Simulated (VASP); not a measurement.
# Te2Mo (P6_3/mmc) in VASP: settings compared, part 2 of 2

VASP 6.6.1.

**5. Single point, r2SCAN**

This run uses another cell than the first one, of 25.37 Å³/atom.

POSCAR reads:

```
Te2Mo
1.0
    3.4906173177      0.0000000000      0.0000000000
   -1.7453086588      3.0229632720      0.0000000000
    0.0000000000      0.0000000000     14.4266793900
Te Mo
4 2
Direct
    0.3333333333      0.6666666667      0.6243421826
    0.6666666667      0.3333333333      0.1243421826
    0.3333333333      0.6666666667      0.8756578174
    0.6666666667      0.3333333333      0.3756578174
    0.3333333333      0.6666666667      0.2500000000
    0.6666666667      0.3333333333      0.7500000000
```

INCAR.step1 reads:

```
PREC = Accurate
ENCUT = 550
ISMEAR = -1
SIGMA = 0.02
LREAL = F
LASPH = T
NELM = 120
NBANDS = 35
GGA = PE
ALGO = Normal
EDIFF = 1E-5
LWAVE = T
LCHARG = F
GGA_COMPAT = F
```

INCAR.step2 reads:

```
PREC = Accurate
ENCUT = 550
EDIFF = 1E-6
ISMEAR = -1
SIGMA = 0.02
LREAL = F
LASPH = T
NELM = 120
ALGO = Normal
ISIF = 2
LWAVE = F
LCHARG = F
METAGGA = R2SCAN
LMIXTAU = T
NBANDS = 35
ISTART = 1
GGA_COMPAT = F
```

KPOINTS reads:

```
Automatic mesh
0
Gamma
  12 12 2
```

Run with:

```
$ cat potpaw_PBE.64/Te/POTCAR potpaw_PBE.64/Mo_sv/POTCAR > POTCAR
$ cp INCAR.step1 INCAR
$ mpirun -np 1 vasp_std > vasp.out
$ cp INCAR.step2 INCAR
$ mpirun -np 1 vasp_std > vasp.out
```

It took 11 min on 1 thread of Oxide Virtual Turin-like, shared host; peak memory 0.4 GiB.

It converged, with:

* Free energy: -155.5870 eV
* Pressure: 2.8 GPa
* Largest force: 0.030 eV/Å
* Band gap on the k mesh: 0.97 eV (least direct gap 1.22 eV)

Forces in eV/Å, atoms in the order of the input:
```
Te   0.000  0.000 -0.030
Te   0.000  0.000 -0.030
Te   0.000  0.000  0.030
Te   0.000  0.000  0.030
Mo   0.000  0.000  0.000
Mo   0.000  0.000  0.000
```

Stress tensor (GPa, compression positive):
```
3.64 0.00 0.00
0.00 3.64 0.00
0.00 0.00 1.15
```

Levels at points of the mesh, in eV from the valence-band top:
```csv
k point,band 23,band 24,band 25,band 26,band 27,band 28,band 29,band 30
"(0.00, 0.00, 0.00)",-0.98,-0.98,-0.76,-0.10,3.24,3.24,3.33,3.33
"(0.50, 0.00, 0.00)",-0.96,-0.95,-0.49,-0.29,1.52,1.56,1.72,2.02
"(0.00, 0.00, 0.50)",-0.99,-0.99,-0.25,-0.25,3.27,3.27,3.27,3.27
"(0.50, 0.00, 0.50)",-0.94,-0.94,-0.39,-0.39,1.54,1.54,1.88,1.88
```

Caveat: the PAW data sets were made with another functional, which shifts forces and pressure a little; spin-orbit coupling is left out, which moves the levels of the heavy elements. r2SCAN opens gaps a little over a GGA but as a rule still falls short of measured ones.

**6. Single point, r2SCAN**

This run uses another cell than the first one, of 25.91 Å³/atom.

POSCAR reads:

```
Te2Mo
1.0
    3.5151999415      0.0000000000      0.0000000000
   -1.7575999707      3.0442524487      0.0000000000
    0.0000000000      0.0000000000     14.5282790700
Te Mo
4 2
Direct
    0.3333333333      0.6666666667      0.6257539914
    0.6666666667      0.3333333333      0.1257539914
    0.3333333333      0.6666666667      0.8742460086
    0.6666666667      0.3333333333      0.3742460086
    0.3333333333      0.6666666667      0.2500000000
    0.6666666667      0.3333333333      0.7500000000
```

INCAR.step1 reads:

```
ALGO = Normal ; EDIFF = 1E-5
ENCUT = 550 ; GGA = PE
GGA_COMPAT = False ; ISMEAR = -1
LASPH = True ; LCHARG = False
LREAL = False ; LWAVE = True
NBANDS = 35 ; NELM = 120
PREC = Accurate ; SIGMA = 0.02
```

INCAR.step2 reads:

```
ALGO = Normal ; EDIFF = 1E-6
ENCUT = 550 ; GGA_COMPAT = False
ISIF = 2 ; ISMEAR = -1
ISTART = 1 ; LASPH = True
LCHARG = False ; LMIXTAU = True
LREAL = False ; LWAVE = False
METAGGA = R2SCAN ; NBANDS = 35
NELM = 120 ; PREC = Accurate
SIGMA = 0.02
```

KPOINTS reads:

```
k-points
0
Gamma
  12 12 2
```

Potentials or basis: VASP PAW PBE potentials, release 64 (Te, Mo_sv).

Run with:

```
$ cat potpaw_PBE.64/Te/POTCAR potpaw_PBE.64/Mo_sv/POTCAR > POTCAR
$ cp INCAR.step1 INCAR
$ mpirun -np 1 vasp_std > vasp.out
$ cp INCAR.step2 INCAR
$ mpirun -np 1 vasp_std > vasp.out
```

It took 23 min on 1 thread of Oxide Virtual Turin-like, shared host; peak memory 0.4 GiB.

The run converged. Its results:

```
Free energy            : -155.6316 eV
Pressure               : 1.8 GPa
Largest force          : 0.028 eV/Å
Band gap on the k mesh : 1.01 eV (least direct gap 1.16 eV)
```

Forces on the atoms (eV/Å):
```
Te   0.000  0.000 -0.028
Te   0.000  0.000 -0.028
Te   0.000  0.000  0.028
Te   0.000  0.000  0.028
Mo   0.000  0.000  0.000
Mo   0.000  0.000  0.000
```

Stress tensor (GPa, compression positive):
```
2.34 0.00 0.00
0.00 2.34 0.00
0.00 0.00 0.74
```

Levels at points of the mesh, in eV from the valence-band top:
```tsv
k point	band 23	band 24	band 25	band 26	band 27	band 28	band 29	band 30
(0.00, 0.00, 0.00)	-1.01	-0.96	-0.74	-0.07	3.18	3.18	3.26	3.26
(0.50, 0.00, 0.00)	-0.92	-0.90	-0.53	-0.35	1.47	1.51	1.71	1.97
(0.00, 0.00, 0.50)	-1.02	-1.02	-0.22	-0.22	3.21	3.21	3.21	3.21
(0.50, 0.00, 0.50)	-0.90	-0.90	-0.44	-0.44	1.49	1.49	1.85	1.85
```

Caveat: the PAW data sets were made with another functional, which shifts forces and pressure a little; spin-orbit coupling is left out, which moves the levels of the heavy elements. r2SCAN opens gaps a little over a GGA but as a rule still falls short of measured ones.

**7. Single point, r2SCAN**

This run uses another cell than the first one, of 26.45 Å³/atom.

POSCAR reads:

```
Te2Mo
1.0
    3.5394434591      0.0000000000      0.0000000000
   -1.7697217295      3.0652479508      0.0000000000
    0.0000000000      0.0000000000     14.6284772700
Te Mo
4 2
Direct
    0.3333333333      0.6666666667      0.6271368363
    0.6666666667      0.3333333333      0.1271368363
    0.3333333333      0.6666666667      0.8728631637
    0.6666666667      0.3333333333      0.3728631637
    0.3333333333      0.6666666667      0.2500000000
    0.6666666667      0.3333333333      0.7500000000
```

INCAR.step1 reads:

```
PREC     = Accurate       # precision mode
ENCUT    = 550            # plane-wave cutoff, eV
ISMEAR   = -1             # smearing method
SIGMA    = 0.02           # smearing width, eV
LREAL    = False          # projectors in reciprocal space
LASPH    = True           # aspherical terms in the spheres
NELM     = 120            # most SCF steps
NBANDS   = 35             # bands
GGA      = PE             # functional
ALGO     = Normal         # electronic algorithm
EDIFF    = 1E-5           # SCF threshold, eV
LWAVE    = True           # write WAVECAR
LCHARG   = False          # write CHGCAR
GGA_COMPAT= False
```

INCAR.step2 reads:

```
PREC     = Accurate       # precision mode
ENCUT    = 550            # plane-wave cutoff, eV
EDIFF    = 1E-6           # SCF threshold, eV
ISMEAR   = -1             # smearing method
SIGMA    = 0.02           # smearing width, eV
LREAL    = False          # projectors in reciprocal space
LASPH    = True           # aspherical terms in the spheres
NELM     = 120            # most SCF steps
ALGO     = Normal         # electronic algorithm
ISIF     = 2              # what is computed and relaxed
LWAVE    = False          # write WAVECAR
LCHARG   = False          # write CHGCAR
METAGGA  = R2SCAN         # meta-GGA
LMIXTAU  = True         
NBANDS   = 35             # bands
ISTART   = 1            
GGA_COMPAT= False
```

KPOINTS reads:

```
regular mesh
0
Gamma
  12 12 2
```

Run with:

```
$ cat potpaw_PBE.64/Te/POTCAR potpaw_PBE.64/Mo_sv/POTCAR > POTCAR
$ cp INCAR.step1 INCAR
$ mpirun -np 1 vasp_std > vasp.out
$ cp INCAR.step2 INCAR
$ mpirun -np 1 vasp_std > vasp.out
```

Wall time 24 min (1 thread of Oxide Virtual Turin-like, shared host); peak memory 0.4 GiB.

It converged, with:

* Free energy: -155.6573 eV
* Pressure: 0.9 GPa
* Largest force: 0.027 eV/Å
* Band gap on the k mesh: 1.06 eV (least direct gap 1.11 eV)

Forces on the atoms (eV/Å):
```
Te   0.000  0.000 -0.027
Te   0.000  0.000 -0.027
Te   0.000  0.000  0.027
Te   0.000  0.000  0.027
Mo   0.000  0.000  0.000
Mo   0.000  0.000  0.000
```

Stress tensor (GPa, compression positive):
```
1.16 0.00 0.00
0.00 1.16 0.00
0.00 0.00 0.42
```

Levels at points of the mesh, in eV from the valence-band top:
| k point | band 23 | band 24 | band 25 | band 26 | band 27 | band 28 | band 29 | band 30 |
| --- | --- | --- | --- | --- | --- | --- | --- | --- |
| (0.00, 0.00, 0.00) | -1.04 | -0.87 | -0.72 | -0.03 | 3.12 | 3.12 | 3.19 | 3.19 |
| (0.50, 0.00, 0.00) | -0.88 | -0.86 | -0.57 | -0.41 | 1.43 | 1.46 | 1.70 | 1.93 |
| (0.00, 0.00, 0.50) | -1.05 | -1.05 | -0.18 | -0.18 | 3.15 | 3.15 | 3.15 | 3.15 |
| (0.50, 0.00, 0.50) | -0.86 | -0.86 | -0.49 | -0.49 | 1.44 | 1.44 | 1.82 | 1.82 |

Caveat: the PAW data sets were made with another functional, which shifts forces and pressure a little; spin-orbit coupling is left out, which moves the levels of the heavy elements.

**8. The runs side by side**

| task | level | cell | k mesh | cutoff (eV) | grid for exact exchange (PRECFOCK) | share of exact exchange | gap on the mesh (eV) | pressure (GPa) | relaxed volume (Å³/atom) | largest force (eV/Å) |
| --- | --- | --- | --- | --- | --- | --- | --- | --- | --- | --- |
| relaxation of cell and atoms | PBE | relaxed from a = 3.518, b = 3.518, c = 13.974 Å, angles 90.0, 90.0, 120.0°, 6 atoms, atomic positions A | 12 × 12 × 2 | 600 | - | - | 0.98 | 0.0 | 27.49 | 0.01 |
| single point | PBE0 | a = 3.563, b = 3.563, c = 14.727 Å, angles 90.0, 90.0, 120.0°, 6 atoms, atomic positions B | 6 × 6 × 2 | 520 | Fast | 0.25 | 2.06 | -2.9 | - | 0.31 |
| relaxation of cell and atoms | r2SCAN | relaxed from a = 3.518, b = 3.518, c = 13.974 Å, angles 90.0, 90.0, 120.0°, 6 atoms, atomic positions A | 12 × 12 × 2 | 600 | - | - | 1.06 | 0.0 | 27.01 | 0.01 |
| single point | r2SCAN | a = 3.491, b = 3.491, c = 14.427 Å, angles 90.0, 90.0, 120.0°, 6 atoms, atomic positions C | 12 × 12 × 2 | 550 | - | - | 0.97 | 2.8 | - | 0.03 |
| single point | r2SCAN | a = 3.515, b = 3.515, c = 14.528 Å, angles 90.0, 90.0, 120.0°, 6 atoms, atomic positions D | 12 × 12 × 2 | 550 | - | - | 1.01 | 1.8 | - | 0.03 |
| single point | r2SCAN | a = 3.539, b = 3.539, c = 14.628 Å, angles 90.0, 90.0, 120.0°, 6 atoms, atomic positions E | 12 × 12 × 2 | 550 | - | - | 1.06 | 0.9 | - | 0.03 |

Alike in all rows: potentials or basis VASP PAW PBE potentials, release 64 (Te, Mo_sv); no spin polarisation; smearing fermi-dirac 0.02 eV.

Caveats: spin-orbit coupling is left out, which moves the levels of the heavy elements; the PAW data sets were made with another functional, which shifts forces and pressure a little (at least some runs); this functional lacks dispersion, which binds layers or chains, so the pressure and a relaxed spacing across them are unreliable (at least some runs).

Total energies depend on the potentials used, so only differences within one code and one set of settings carry meaning.

**9. How close it comes**

Step 7. Against the measured gap of Te2Mo, 0.88 eV (indirect; 300 K; quoted in “Broadband infrared study of pressure-tunable Fano resonance and metallization transition in 2H-MoTe2”, 2022, pmc:9569381), the calculated 1.06 eV is off by +0.18 eV. Spin-orbit coupling on Mo, Te is left out. The value is that of r2SCAN on a finite k mesh, which can miss the band edges, without temperature or zero-point motion.
